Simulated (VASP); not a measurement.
# Al3CoNi2 in VASP: notebook

The runs below take Al3CoNi2 through single point, relaxation of cell and atoms, with PBE.

Program: VASP 6.6.1. These are calculated values, not measurements. Logs are shortened: lines on timing, memory, paths and dates and some standing lists are left out, and cuts for length are marked.

**1. The cell of the first run**

It takes space group P4/mmm (No. 123, tetragonal). The conventional cell has a = 2.852 Å, b = 2.852 Å, c = 8.810 Å, α = 90.00°, β = 90.00°, γ = 90.00°. Al (site symmetry 4mm) has 4 Co at 2.48 Å and 4 Ni at 2.50 Å and 6 Al at 2.85 to 2.96 Å within 3.3 Å. Within 3.3 Å of Al (site symmetry 4/mmm) lie 8 Ni at 2.51 Å and 6 Al at 2.85 to 2.96 Å. Within 3.3 Å of Co (site symmetry 4/mmm) lie 8 Al at 2.48 Å and 4 Co at 2.85 Å and 2 Ni at 2.92 Å. Within 3.3 Å of Ni (site symmetry 4mm) lie 8 Al at 2.50 to 2.51 Å and 5 Ni at 2.85 to 2.97 Å and 1 Co at 2.92 Å.

**2. Single point, PBE, collinear spin, ferromagnetic start**

File INCAR:

```
SYSTEM = Al3CoNi2
PREC = Accurate ; ENCUT = 520
EDIFF = 1E-6 ; ISMEAR = 0
SIGMA = 0.1 ; LREAL = .False.
LASPH = .True. ; NELM = 150
ALGO = Normal ; ISIF = 2
LWAVE = .False. ; LCHARG = .True.
ISPIN = 2 ; MAGMOM = 0 0 0 0.34 0 0
LORBIT = 11 ; LMAXMIX = 4
GGA = PE ; LELF = .True.
LVHAR = .True. ; NBANDS = 32
```

File KPOINTS:

```
regular mesh
0
Gamma
  14 14 4
  0 0 0
```

File POSCAR:

```
Al3CoNi2
1.0
    2.8524204267      0.0000000000      0.0000000000
    0.0000000000      2.8524204267      0.0000000000
    0.0000000000      0.0000000000      8.8099456171
Al Co Ni
3 1 2
Direct
    0.5000000000      0.5000000000      0.8362535394
    0.5000000000      0.5000000000      0.1637464606
    0.5000000000      0.5000000000      0.5000000000
    0.0000000000      0.0000000000      0.0000000000
    0.0000000000      0.0000000000      0.6687987723
    0.0000000000      0.0000000000      0.3312012277
```

Potentials or basis: VASP PAW PBE potentials, release 64 (Al, Co, Ni).

The run is started by

```bash
$ cat potpaw_PBE.64/Al/POTCAR potpaw_PBE.64/Co/POTCAR potpaw_PBE.64/Ni/POTCAR > POTCAR
$ mpirun -np 1 vasp_std > vasp.out
```

OUTCAR:

```text
SYSTEM = Al3CoNi2
   PREC = Accurate
   ENCUT = 520
   EDIFF = 1E-6
   ISMEAR = 0
   LREAL = .False.
   LASPH = .True.
   NELM = 150
   ISIF = 2
   ISPIN = 2
   LORBIT = 11
   GGA = PE

 ion  position               nearest neighbor table
   1  0.500  0.500  0.836-   4 2.48   4 2.48   4 2.48   4 2.48   5 2.50   5 2.50   5 2.50   5 2.50
                             2 2.89   3 2.96
   2  0.500  0.500  0.164-   4 2.48   4 2.48   4 2.48   4 2.48   6 2.50   6 2.50   6 2.50   6 2.50
                             1 2.89   3 2.96
   3  0.500  0.500  0.500-   5 2.51   6 2.51   5 2.51   6 2.51   5 2.51   6 2.51   5 2.51   6 2.51
                             1 2.96   2 2.96
   4  0.000  0.000  0.000-   1 2.48   2 2.48   1 2.48   2 2.48   1 2.48   2 2.48   1 2.48   2 2.48
                             5 2.92   6 2.92
   5  0.000  0.000  0.669-   1 2.50   1 2.50   1 2.50   1 2.50   3 2.51   3 2.51   3 2.51   3 2.51
                             4 2.92   6 2.97
   6  0.000  0.000  0.331-   2 2.50   2 2.50   2 2.50   2 2.50   3 2.51   3 2.51   3 2.51   3 2.51
                             4 2.92   5 2.97

  LATTYP: Found a simple tetragonal cell.
 ALAT       =     2.8524204267
 C/A-ratio  =     3.0885859373

  Lattice vectors:

 A1 = (   2.8524204267,   0.0000000000,   0.0000000000)
 A2 = (   0.0000000000,   2.8524204267,   0.0000000000)
 A3 = (   0.0000000000,   0.0000000000,   8.8099456171)

Analysis of symmetry for initial positions (statically):
=====================================================================
 Subroutine PRICEL returns:
 Original cell was already a primitive cell.

 Routine SETGRP: Setting up the symmetry group for a
 simple tetragonal supercell.

 Subroutine GETGRP returns: Found 16 space group operations
 (whereof 16 operations were pure point group operations)
 out of a pool of 16 trial point group operations.

The static configuration has the point symmetry D_4h.

Analysis of symmetry for dynamics (positions and initial velocities):
=====================================================================
 Subroutine PRICEL returns:
 Original cell was already a primitive cell.

 Routine SETGRP: Setting up the symmetry group for a
 simple tetragonal supercell.

 Subroutine GETGRP returns: Found 16 space group operations
 (whereof 16 operations were pure point group operations)
 out of a pool of 16 trial point group operations.

The dynamic configuration has the point symmetry D_4h.

Analysis of structural, dynamic, and magnetic symmetry:
=====================================================================
 Subroutine PRICEL returns:
 Original cell was already a primitive cell.

 Routine SETGRP: Setting up the symmetry group for a
 simple tetragonal supercell.

 Subroutine GETGRP returns: Found 16 space group operations
 (whereof 16 operations were pure point group operations)
 out of a pool of 16 trial point group operations.

The overall configuration has the point symmetry D_4h.

 Subroutine INISYM returns: Found 16 space group operations
 (whereof 16 operations are pure point group operations),
 and found     1 'primitive' translations

----------------------------------------------------------------------------------------

                                     Primitive cell

  volume of cell :      71.6804

  direct lattice vectors                    reciprocal lattice vectors
     2.852420427  0.000000000  0.000000000     0.350579455  0.000000000  0.000000000
     0.000000000  2.852420427  0.000000000     0.000000000  0.350579455  0.000000000
     0.000000000  0.000000000  8.809945617     0.000000000  0.000000000  0.113508079

  length of vectors
     2.852420427  2.852420427  8.809945617     0.350579455  0.350579455  0.113508079

  position of ions in fractional coordinates (direct lattice)
     0.500000000  0.500000000  0.836253539
     0.500000000  0.500000000  0.163746461
     0.500000000  0.500000000  0.500000000
     0.000000000  0.000000000  0.000000000
     0.000000000  0.000000000  0.668798772
     0.000000000  0.000000000  0.331201228

[... 60 lines left out ...]
      4       5.6751      1.00000
      5       5.6887      1.00000
      6       6.9313      1.00000
[... 740 lines left out ...]
 k-point    24 :       0.3571    0.2143    0.0000
  band No.  band energies     occupation
      1       2.1195      1.00000
      2       3.6694      1.00000
      3       3.6886      1.00000
      4       6.0098      1.00000
      5       6.5712      1.00000
      6       6.6279      1.00000
[... 23 lines left out ...]
     30      18.8268      0.00000
     31      20.2036      0.00000

 [... further k-points ...]

 spin component 2

 k-point     1 :       0.0000    0.0000    0.0000
  band No.  band energies     occupation
      1      -0.9748      1.00000
      2       0.9324      1.00000
      3       0.9651      1.00000
      4       5.6184      1.00000
      5       5.6349      1.00000
      6       6.9299      1.00000
[... 23 lines left out ...]
     30      18.3964      0.00000
     31      18.5847      0.00000

 k-point     2 :       0.0714    0.0000    0.0000
  band No.  band energies     occupation
      1      -0.8787      1.00000
      2       1.0213      1.00000
      3       1.0541      1.00000
      4       5.6750      1.00000
      5       5.6887      1.00000
      6       6.9313      1.00000
[... 740 lines left out ...]
 k-point    24 :       0.3571    0.2143    0.0000
  band No.  band energies     occupation
      1       2.1195      1.00000
      2       3.6694      1.00000
      3       3.6887      1.00000
      4       6.0097      1.00000
      5       6.5711      1.00000
      6       6.6278      1.00000
[... 23 lines left out ...]
     30      18.8267      0.00000
     31      20.2035      0.00000

 [... further k-points ...]

 [bands above 31 left out]

------------------------ aborting loop because EDIFF is reached ----------------------------------------

  FORCE on cell =-STRESS in cart. coord.  units (eV):
  Direction    XX          YY          ZZ          XY          YZ          ZX
  --------------------------------------------------------------------------------------
  -------------------------------------------------------------------------------------
  Total       -0.0047090     -0.0047090     -0.0612917      0.0000000      0.0000000     -0.0000000
  in kB       -0.1052538     -0.1052538     -1.3699733      0.0000000      0.0000000     -0.0000000
  external PRESSURE =      -0.5268270 kB  Pullay stress =       0.0000000 kB

 VOLUME and BASIS-vectors are now :
 -----------------------------------------------------------------------------
  energy-cutoff  :      520.00
  volume of cell :       71.68
      direct lattice vectors                 reciprocal lattice vectors
     2.852420427  0.000000000  0.000000000     0.350579455  0.000000000  0.000000000
     0.000000000  2.852420427  0.000000000     0.000000000  0.350579455  0.000000000
     0.000000000  0.000000000  8.809945617     0.000000000  0.000000000  0.113508079

 POSITION                                       TOTAL-FORCE (eV/Angst)
 -----------------------------------------------------------------------------------
      1.42621      1.42621      7.36735        -0.000000     -0.000000      0.010890
      1.42621      1.42621      1.44260         0.000000      0.000000     -0.010890
      1.42621      1.42621      4.40497        -0.000000     -0.000000      0.000000
      0.00000      0.00000      0.00000        -0.000000     -0.000000      0.000000
      0.00000      0.00000      5.89208         0.000000     -0.000000     -0.003089
      0.00000      0.00000      2.91786        -0.000000     -0.000000      0.003089
 -----------------------------------------------------------------------------------
    total drift:                                0.000000      0.000000      0.000000

  FREE ENERGIE OF THE ION-ELECTRON SYSTEM (eV)
  ---------------------------------------------------
  free  energy   TOTEN  =       -33.0276093748 eV

  energy  without entropy=      -33.0134648905  energy(sigma->0) =      -33.02053713

 total charge

# of ion       s       p       d       tot
------------------------------------------
    1        0.389   0.416   0.000   0.805
    2        0.389   0.416   0.000   0.805
    3        0.383   0.411   0.000   0.794
    4        0.432   0.495   7.498   8.425
    5        0.472   0.508   8.470   9.450
    6        0.472   0.508   8.470   9.450
--------------------------------------------------
tot          2.537   2.754  24.438  29.729

 magnetization (x)

# of ion       s       p       d       tot
------------------------------------------
    1        0.000   0.000   0.000   0.000
    2        0.000   0.000   0.000   0.000
    3        0.000   0.000   0.000   0.000
    4       -0.000   0.000  -0.001  -0.001
    5       -0.000   0.000   0.000   0.000
    6       -0.000   0.000   0.000   0.000
--------------------------------------------------
tot          0.000   0.000  -0.001  -0.001
```

It took 5.7 min on 1 thread of Intel Xeon Platinum 8488C (Sapphire Rapids), shared host; peak memory 0.49 GiB.

What came out:

```
Free energy                                           : -33.0276 eV
Pressure                                              : -0.1 GPa
Largest force                                         : 0.011 eV/Å
Band gap on the k mesh                                : zero (filled and empty bands overlap)
Net moment                                            : 0.00 μB per cell
Valence electrons inside the program's atomic spheres : Al 0.81, 0.79 (each value once); Co 8.43; Ni 9.45
```

Forces on the atoms (eV/Å):
```
Al   0.000  0.000  0.011
Al   0.000  0.000 -0.011
Al   0.000  0.000  0.000
Co   0.000  0.000  0.000
Ni   0.000  0.000 -0.003
Ni   0.000  0.000  0.003
```

Stress tensor (GPa, compression positive):
```
-0.01  0.00  0.00
 0.00 -0.01  0.00
 0.00  0.00 -0.14
```

**3. Single point, PBE**

This run uses another cell than the first one: it holds 12 atoms, not 6.

File INCAR:

```
SYSTEM = Al3CoNi2
ALGO = Fast ; EDIFF = 1E-6
ENCUT = 520 ; GGA = PE
ISIF = 2 ; ISMEAR = 0
LASPH = .True. ; LCHARG = .False.
LREAL = .False. ; LWAVE = .False.
NBANDS = 50 ; NELM = 80
PREC = Accurate ; SIGMA = 0.2
```

File KPOINTS:

```
k-points
0
Gamma
  8 4 4
  0 0 0
```

File POSCAR:

```
Al3CoNi2
1.0
    0.0001484869     -2.8589716926      0.0000242374
   -5.7273796692      0.0002555449      0.0000378712
   -0.0012043100      0.0004441374     -8.7604087542
Al Co Ni
6 2 4
Direct
    0.4999982563      0.7499846960      0.1636696276
    0.4999871338      0.2500185256      0.1636759802
    0.5000106976      0.7500147502      0.8363265320
    0.5000012552      0.2499865915      0.8363254975
    0.4999990416      0.7499963018      0.5000001864
    0.5000162322      0.2499833452      0.5000017563
    1.0000155233      0.4999972420     -0.0000147337
    0.9999886931      0.0000070805      0.0000116278
    1.0000022451      0.4999939330      0.3316912913
    0.9999721344     -0.0000126474      0.3316465675
    1.0000176159      0.5000172145      0.6683427191
    0.9999911715      0.0000129671      0.6683229479
```

Potentials or basis: VASP PAW PBE potentials, release 64 (Al, Co, Ni).

The run is started by

```bash
$ cat potpaw_PBE.64/Al/POTCAR potpaw_PBE.64/Co/POTCAR potpaw_PBE.64/Ni/POTCAR > POTCAR
$ mpirun -np 1 vasp_std > vasp.out
```

Run time: 23 min. Hardware: 1 thread of Intel Xeon 8259CL, shared host; peak memory 0.55 GiB.

It converged, with:

```yaml
Free_energy: -66.0758 eV
Pressure: 0.0 GPa
Largest_force: 0.004 eV/Å
Band_gap_on_the_k_mesh: zero (bands 38 and 39 overlap by 1.58 eV)
```

Forces on the atoms (eV/Å):
```
Al   0.000  0.000  0.003
Al   0.000  0.000  0.004
Al   0.000  0.000 -0.004
Al  -0.001  0.000 -0.003
Al   0.000  0.000  0.000
Al  -0.001  0.000  0.000
Co   0.000  0.000 -0.001
Co   0.000  0.000  0.000
Ni   0.000  0.000  0.003
Ni   0.000  0.000  0.001
Ni   0.001  0.000 -0.002
Ni   0.001  0.000 -0.002
```

Stress tensor (GPa, compression positive):
```
-0.02  0.01 -0.02
 0.01  0.09  0.01
-0.02  0.01  0.08
```

Levels at points of the mesh, in eV from the Fermi level:
```
           k point  band 35  band 36  band 37  band 38  band 39  band 40  band 41  band 42
(0.00, 0.00, 0.00)    -0.94    -0.71    -0.71    -0.62    -0.27     0.11     0.27     3.04
(0.50, 0.00, 0.00)    -0.70    -0.61    -0.16     0.12     0.72     0.72     0.81     0.81
(0.00, 0.50, 0.00)    -1.01    -1.01     0.13     0.13     0.50     0.50     1.18     1.18
(0.50, 0.50, 0.00)    -0.56    -0.56    -0.54    -0.54    -0.33    -0.33     0.23     0.23
(0.00, 0.00, 0.50)    -0.97    -0.85    -0.71    -0.59    -0.45     0.06     1.74     2.33
(0.50, 0.00, 0.50)    -0.78    -0.78    -0.69    -0.58    -0.16     0.07     1.72     1.76
(0.00, 0.50, 0.50)    -1.04    -1.04    -0.46    -0.46     1.29     1.30     1.61     1.61
(0.50, 0.50, 0.50)    -0.53    -0.53    -0.12    -0.12    -0.09    -0.09     0.07     0.07
```

Caveat: the run has no spin polarisation.

**4. Relaxation of cell and atoms, PBE, collinear spin, ferrimagnetic start**

This run uses another cell than the first one, of 12.90 Å³/atom.

File INCAR:

```
SYSTEM = Al3CoNi2
ALGO = Fast
EDIFF = 1E-7
EDIFFG = -0.04
ENCUT = 600
GGA = PE
IBRION = 2
ISIF = 3
ISMEAR = 0
ISPIN = 2
LASPH = .True.
LCHARG = .False.
LMAXMIX = 4
LORBIT = 11
LREAL = .False.
LWAVE = .False.
MAGMOM = 0 0 0 3 -2 2
NELM = 150
NSW = 90
PREC = Accurate
SIGMA = 0.1
```

File KPOINTS:

```
k-points
0
Gamma
  6 6 2
  0 0 0
```

File POSCAR:

```
Al3CoNi2
1.0
    2.9551298100      0.0000000000      0.0000000000
    0.0000000000      2.9551298100      0.0000000000
    0.0000000000      0.0000000000      8.8653894400
Al Co Ni
3 1 2
Direct
    0.5000000000      0.5000000000      0.8333333300
    0.5000000000      0.5000000000      0.1666666700
    0.5000000000      0.5000000000      0.5000000000
    0.0000000000      0.0000000000      0.0000000000
    0.0000000000      0.0000000000      0.6666666700
    0.0000000000      0.0000000000      0.3333333300
```

The run is started by

```bash
$ cat potpaw_PBE.64/Al/POTCAR potpaw_PBE.64/Co/POTCAR potpaw_PBE.64/Ni/POTCAR > POTCAR
$ mpirun -np 1 vasp_std > vasp.out
```

Run time: 21 min. Hardware: 1 thread of Intel Xeon 8259CL, shared host; peak memory 0.29 GiB.

Results (log left out):

* Free energy: -33.0044 eV
* Relaxed volume: 11.97 Å³/atom
* Relaxed cell: a = 2.848 Å, b = 2.848 Å, c = 8.853 Å, α = 90.00°, β = 90.00°, γ = 90.00°
* Space group after relaxing (to 0.1 Å): P4/mmm (No. 123)
* Energy gained by relaxing: 37.5 meV/atom
* Ionic steps: 14
* Pressure after relaxing: -0.2 GPa
* Largest force after relaxing: 0.013 eV/Å
* Net moment: -0.26 μB per cell
* Site moments: Al +0.00; Co -0.31; Ni +0.01 μB
* Valence electrons inside the program's atomic spheres: Al 0.81, 0.79 (each value once); Co 8.44; Ni 9.44

Forces on the atoms (eV/Å):
```
Al   0.000  0.000 -0.013
Al   0.000  0.000  0.013
Al   0.000  0.000  0.000
Co   0.000  0.000  0.000
Ni   0.000  0.000  0.000
Ni   0.000  0.000  0.000
```

The path:
```csv
step,energy change (eV),largest force (eV/Å),pressure (GPa),volume (Å³)
1,0.0000,0.3345,-10.56,77.42
2,-0.1180,0.1787,8.98,68.27
3,-0.2072,0.2590,0.12,71.67
4,-0.2072,0.2568,0.38,71.56
5,-0.2131,0.1257,0.34,71.58
6,-0.2159,0.1038,0.36,71.59
7,-0.2184,0.0900,-0.40,71.92
8,-0.2193,0.0712,-1.34,72.34
9,-0.2201,0.0627,-1.34,72.34
10,-0.2219,0.0356,-1.33,72.34
11,-0.2220,0.0436,-1.31,72.33
12,-0.2227,0.0057,-1.34,72.33
13,-0.2241,0.0087,-0.86,72.12
14,-0.2252,0.0133,-0.16,71.80
```

Final structure:
```
CELL_PARAMETERS angstrom
2.84789 0.00000 0.00000
0.00000 2.84789 0.00000
0.00000 0.00000 8.85317
ATOMIC_POSITIONS crystal
Al 0.50000 0.50000 0.83807
Al 0.50000 0.50000 0.16193
Al 0.50000 0.50000 0.50000
Co 0.00000 0.00000 0.00000
Ni 0.00000 0.00000 0.67011
Ni 0.00000 0.00000 0.32989
```

Levels at points of the mesh, in eV from the Fermi level:
Spin up:
| k point | band 15 | band 16 | band 17 | band 18 | band 19 | band 20 | band 21 | band 22 | band 23 | band 24 |
| --- | --- | --- | --- | --- | --- | --- | --- | --- | --- | --- |
| (0.00, 0.00, 0.00) | -1.45 | -0.98 | -0.98 | -0.59 | -0.47 | 0.32 | 4.79 | 6.03 | 6.03 | 8.30 |
| (0.50, 0.00, 0.00) | -1.87 | -1.69 | -1.42 | -0.83 | -0.75 | -0.64 | 0.41 | 2.85 | 3.29 | 3.40 |
| (0.50, 0.50, 0.00) | -1.00 | -0.99 | 0.20 | 0.69 | 0.69 | 0.83 | 0.83 | 1.76 | 2.02 | 2.47 |
| (0.00, 0.00, 0.50) | -1.46 | -1.02 | -1.02 | -0.59 | -0.51 | 2.11 | 2.14 | 6.65 | 6.65 | 6.67 |
| (0.50, 0.00, 0.50) | -1.91 | -1.64 | -1.42 | -0.87 | -0.85 | -0.61 | 0.32 | 1.75 | 2.62 | 5.96 |
| (0.50, 0.50, 0.50) | -0.99 | -0.75 | -0.75 | -0.64 | 0.20 | 1.75 | 2.12 | 2.17 | 2.17 | 2.37 |
Spin down:
```tsv
k point	band 15	band 16	band 17	band 18	band 19	band 20	band 21	band 22	band 23	band 24
(0.00, 0.00, 0.00)	-1.45	-1.16	-1.16	-0.76	-0.45	0.09	4.81	6.04	6.04	8.09
(0.50, 0.00, 0.00)	-1.86	-1.70	-1.57	-1.02	-0.74	-0.65	-0.09	2.86	3.29	3.30
(0.50, 0.50, 0.00)	-0.99	-0.99	-0.44	0.71	0.71	0.78	0.78	1.76	2.03	2.31
(0.00, 0.00, 0.50)	-1.45	-1.20	-1.20	-0.76	-0.63	2.01	2.16	6.64	6.64	6.69
(0.50, 0.00, 0.50)	-1.91	-1.63	-1.57	-1.05	-0.92	-0.60	-0.12	1.62	2.58	5.98
(0.50, 0.50, 0.50)	-0.99	-0.82	-0.82	-0.80	-0.44	1.76	2.13	2.17	2.17	2.22
```

**5. Overview**

```csv
task,spin,cell,k mesh,cutoff (eV),smearing,gap on the mesh (eV),pressure (GPa),moment (μB),largest force (eV/Å)
single point,"collinear, ferromagnetic start","a = 2.852, b = 2.852, c = 8.810 Å, 6 atoms, atomic positions A",14 × 14 × 4,520,gaussian 0.1 eV,none,-0.1,0.00,0.01
single point,off,"a = 2.859, b = 5.727, c = 8.760 Å, 12 atoms, atomic positions B",8 × 4 × 4,520,gaussian 0.2 eV,none,0.0,-,-
relaxation of cell and atoms,"collinear, ferrimagnetic start","relaxed from a = 2.955, b = 2.955, c = 8.865 Å, 6 atoms, atomic positions C",6 × 6 × 2,600,gaussian 0.1 eV,none,-0.2,0.26,0.01
```

Alike in all rows: level PBE; potentials or basis VASP PAW PBE potentials, release 64 (Al, Co, Ni).

Total energies depend on the potentials used, so only differences within one code and one set of settings carry meaning.
